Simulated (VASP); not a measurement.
# Sb (Fd-3m) in VASP: single point with PBE

Aim: the single point of Sb with PBE.

Program: VASP 6.6.1. These are calculated values, not measurements. Logs are shortened: lines on timing, memory, paths and dates and some standing lists are left out, and cuts for length are marked.

## Step 1: The cell of the first run

The structure is cubic, space group Fd-3m (No. 227). Conventional cell: a = 6.982 Å, b = 6.982 Å, c = 6.982 Å, α = 90.00°, β = 90.00°, γ = 90.00°. Within 4.0 Å of Sb (site symmetry -43m) lie 4 Sb at 3.02 Å.

This isn't the form of Sb at room conditions, which is rhombohedral.

## Step 2: Single point, PBE

INCAR reads:

```
  ALGO = Normal
  EDIFF = 1E-6
  ENCUT = 500
  GGA = PE
  GGA_COMPAT = F
  ISIF = 2
  ISMEAR = 0
  LASPH = T
  LCHARG = F
  LREAL = F
  LWAVE = F
  NBANDS = 12
  NELM = 120
  PREC = Accurate
  SIGMA = 0.05
```

KPOINTS reads:

```
k-points
0
Gamma
  11 11 11
```

POSCAR reads:

```
Sb
1.0
    0.0000000000      3.4911937479      3.4911937479
    3.4911937479      0.0000000000      3.4911937479
    3.4911937479      3.4911937479      0.0000000000
Sb
2
Direct
    0.0000000000      0.0000000000      0.0000000000
    0.2500000000      0.2500000000      0.2500000000
```

Potentials or basis: VASP PAW PBE potentials, release 64 (Sb).

Started as:

```bash
$ cat potpaw_PBE.64/Sb/POTCAR > POTCAR
$ mpirun -np 1 vasp_std > vasp.out
```

OUTCAR:

```text
EDIFF = 1E-6
   ENCUT = 500
   GGA = PE
   ISIF = 2
   ISMEAR = 0
   LASPH = T
   LREAL = F
   NELM = 120
   PREC = Accurate

 ion  position               nearest neighbor table
   1  0.000  0.000  0.000-   2 3.02   2 3.02   2 3.02   2 3.02
   2  0.250  0.250  0.250-   1 3.02   1 3.02   1 3.02   1 3.02

  LATTYP: Found a face centered cubic cell.
 ALAT       =     6.9823874958

  Lattice vectors:

 A1 = (   0.0000000000,   3.4911937479,   3.4911937479)
 A2 = (   3.4911937479,   0.0000000000,   3.4911937479)
 A3 = (   3.4911937479,   3.4911937479,   0.0000000000)

Analysis of symmetry for initial positions (statically):
=====================================================================
 Subroutine PRICEL returns:
 Original cell was already a primitive cell.

 Routine SETGRP: Setting up the symmetry group for a
 face centered cubic supercell.

 Subroutine GETGRP returns: Found 48 space group operations
 (whereof 24 operations were pure point group operations)
 out of a pool of 48 trial point group operations.

The static configuration has the point symmetry T_d .
 The point group associated with its full space group is O_h .

Analysis of symmetry for dynamics (positions and initial velocities):
=====================================================================
 Subroutine PRICEL returns:
 Original cell was already a primitive cell.

 Routine SETGRP: Setting up the symmetry group for a
 face centered cubic supercell.

 Subroutine GETGRP returns: Found 48 space group operations
 (whereof 24 operations were pure point group operations)
 out of a pool of 48 trial point group operations.

The dynamic configuration has the point symmetry T_d .
 The point group associated with its full space group is O_h .

 Subroutine INISYM returns: Found 48 space group operations
 (whereof 24 operations are pure point group operations),
 and found     1 'primitive' translations

----------------------------------------------------------------------------------------

                                     Primitive cell

  volume of cell :      85.1044

  direct lattice vectors                    reciprocal lattice vectors
     0.000000000  3.491193748  3.491193748    -0.143217488  0.143217488  0.143217488
     3.491193748  0.000000000  3.491193748     0.143217488 -0.143217488  0.143217488
     3.491193748  3.491193748  0.000000000     0.143217488  0.143217488 -0.143217488

  length of vectors
     4.937293547  4.937293547  4.937293547     0.248059966  0.248059966  0.248059966

  position of ions in fractional coordinates (direct lattice)
     0.000000000  0.000000000  0.000000000
     0.250000000  0.250000000  0.250000000

  ion indices of the primitive-cell ions
   primitive index   ion index
[... 88 lines left out ...]
   EFERMI =   0.00;   METHOD = LEGACY
   ISMEAR =     0;   SIGMA  =   0.05  broadening in eV -4-tet -1-fermi 0-gaus
   EFERMI_NEDOS =   21; number of points for ismear=-14 and -15
   IALGO  =     38    algorithm
   IMIX   =      4    mixing-type and parameters
     AMIX     =   0.40;   BMIX     =  1.00
     AMIX_MAG =   1.60;   BMIX_MAG =  1.00
  volume/ion in A,a.u.               =      42.55       287.16
  Fermi-wavevector in a.u.,A,eV,Ry     =   0.801846  1.515269  8.747958  0.642957
  Thomas-Fermi vector in A             =   1.909411
   LORBIT       =      0    0 simple, 1 ext, 2 COOP (PROOUT), +10 PAW based schemes
   GGA     = PE    functional components
   LHFCALC =     F    Hartree Fock is set to
   AEXX    =    0.0000 exact exchange contribution
   IVDW    =     0    specifies the selected vdW correction
   LEPSILON=     F    determine dielectric tensor
   LRPA    =     F    only Hartree local field effects (RPA)
 non-spin polarized calculation
 Gauss-broadening in eV      SIGMA  =   0.05
  energy-cutoff  :      500.00
  volume of cell :       85.10
 maximum number of plane-waves:      2177
   NGX = 17   NGY = 17   NGZ = 17

 number of electron      10.0000000 magnetization

 Free energy of the ion-electron system (eV)
  ---------------------------------------------------
  ext. energy  EPLUGINS =         0.00000000
  ---------------------------------------------------
  free energy    TOTEN  =        -7.66354732 eV

  energy without entropy =       -7.66203812  energy(sigma->0) =       -7.66279272

 E-fermi :   3.8052     XC(G=0):  -7.8763

 val. band max:        3.7717167383   @ k =   0.4545   0.3636   0.0909
 cond. band min:       3.8296532993   @ k =  -0.4545   0.3636   0.1818
 fundamental gap:      0.0579365610
 Fermi energy:         3.8051760309

 k-point     1 :       0.0000    0.0000    0.0000
  band No.  band energies     occupation
      1      -7.5552      2.00000
      2      -1.4828      2.00000
      3       2.1309      2.00000
      4       2.1309      2.00000
      5       2.1309      2.00000
      6       4.4175      0.00000
      7       4.4175      0.00000
      8       4.4175      0.00000
      9       7.8444      0.00000
     10      10.2378      0.00000
     11      10.2378      0.00000
     12      11.4311      0.00000
[... 331 lines left out ...]
 k-point    24 :      -0.1818    0.1818    0.0000
  band No.  band energies     occupation
      1      -6.9841      2.00000
      2      -3.1882      2.00000
      3       0.7871      2.00000
      4       1.6784      2.00000
      5       2.7474      2.00000
      6       5.1144      0.00000
      7       5.1404      0.00000
      8       6.0309      0.00000
      9       9.0846      0.00000
     10       9.7313      0.00000
     11       9.9730      0.00000
     12      12.0363      0.00000

 [... further k-points ...]

------------------------ aborting loop because EDIFF is reached ----------------------------------------

  FORCE on cell =-STRESS in cart. coord.  units (eV):
  Direction    XX          YY          ZZ          XY          YZ          ZX
  --------------------------------------------------------------------------------------
  -------------------------------------------------------------------------------------
  Total        0.0059152      0.0059152      0.0059152      0.0000000      0.0000000      0.0000000
  in kB        0.1113605      0.1113605      0.1113605      0.0000000      0.0000000      0.0000000
  external PRESSURE =       0.1113605 kB  Pullay stress =       0.0000000 kB

 VOLUME and BASIS-vectors are now :
 -----------------------------------------------------------------------------
  energy-cutoff  :      500.00
  volume of cell :       85.10
      direct lattice vectors                 reciprocal lattice vectors
     0.000000000  3.491193748  3.491193748    -0.143217488  0.143217488  0.143217488
     3.491193748  0.000000000  3.491193748     0.143217488 -0.143217488  0.143217488
     3.491193748  3.491193748  0.000000000     0.143217488  0.143217488 -0.143217488

 POSITION                                       TOTAL-FORCE (eV/Angst)
 -----------------------------------------------------------------------------------
      0.00000      0.00000      0.00000        -0.000000     -0.000000     -0.000000
      1.74560      1.74560      1.74560         0.000000      0.000000      0.000000
 -----------------------------------------------------------------------------------
    total drift:                                0.000000      0.000000      0.000000

  FREE ENERGIE OF THE ION-ELECTRON SYSTEM (eV)
  ---------------------------------------------------
  free  energy   TOTEN  =        -7.6635473248 eV

  energy  without entropy=       -7.6620381216  energy(sigma->0) =       -7.66279272
```

OSZICAR:

```text
N       E                     dE             d eps       ncg     rms          rms(c)
DAV:   1     0.270515648112E+02    0.27052E+02   -0.31918E+03  1344   0.591E+02
DAV:   2    -0.599855636419E+01   -0.33050E+02   -0.32041E+02  1704   0.955E+01
DAV:   3    -0.766390782782E+01   -0.16654E+01   -0.16572E+01  1740   0.228E+01
DAV:   4    -0.768290638955E+01   -0.18999E-01   -0.18995E-01  1492   0.296E+00
DAV:   5    -0.768330330029E+01   -0.39691E-03   -0.39691E-03  1676   0.459E-01    0.250E+00
DAV:   6    -0.767055948870E+01    0.12744E-01   -0.64657E-03  1472   0.426E-01    0.150E+00
DAV:   7    -0.766324535603E+01    0.73141E-02   -0.15468E-02  1436   0.644E-01    0.650E-02
DAV:   8    -0.766349786228E+01   -0.25251E-03   -0.62531E-04  1440   0.147E-01    0.168E-02
DAV:   9    -0.766353819330E+01   -0.40331E-04   -0.44051E-05  1556   0.387E-02    0.870E-03
DAV:  10    -0.766354650336E+01   -0.83101E-05   -0.11683E-05  1424   0.170E-02    0.536E-03
DAV:  11    -0.766354732477E+01   -0.82141E-06   -0.65222E-07  1376   0.420E-03
   1 F= -.76635473E+01 E0= -.76627927E+01  d E =-.150920E-02
```

stdout:

```text
POSCAR found type information on POSCAR Sb
 POSCAR found :  1 types and       2 ions
 scaLAPACK will be used
 LDA part: xc-table for (Slater+PW92), standard interpolation
 POSCAR, INCAR and KPOINTS ok, starting setup
 FFT: planning ... GRIDC
 FFT: planning ... GRID_SOFT
 FFT: planning ... GRID
 WAVECAR not read
 entering main loop
```

Wall time 50 s (1 thread of Intel Xeon 8481C, shared host); peak memory 0.22 GiB.

Results:

- Free energy: -7.6635 eV
- Pressure: 0.0 GPa
- Band gap on the k mesh: zero (bands 5 and 6 overlap by 0.76 eV)

Caveat: spin-orbit coupling is left out, which moves the levels of the heavy elements.

The gap in the log of VASP goes by the Fermi energy; the results here count the filled bands.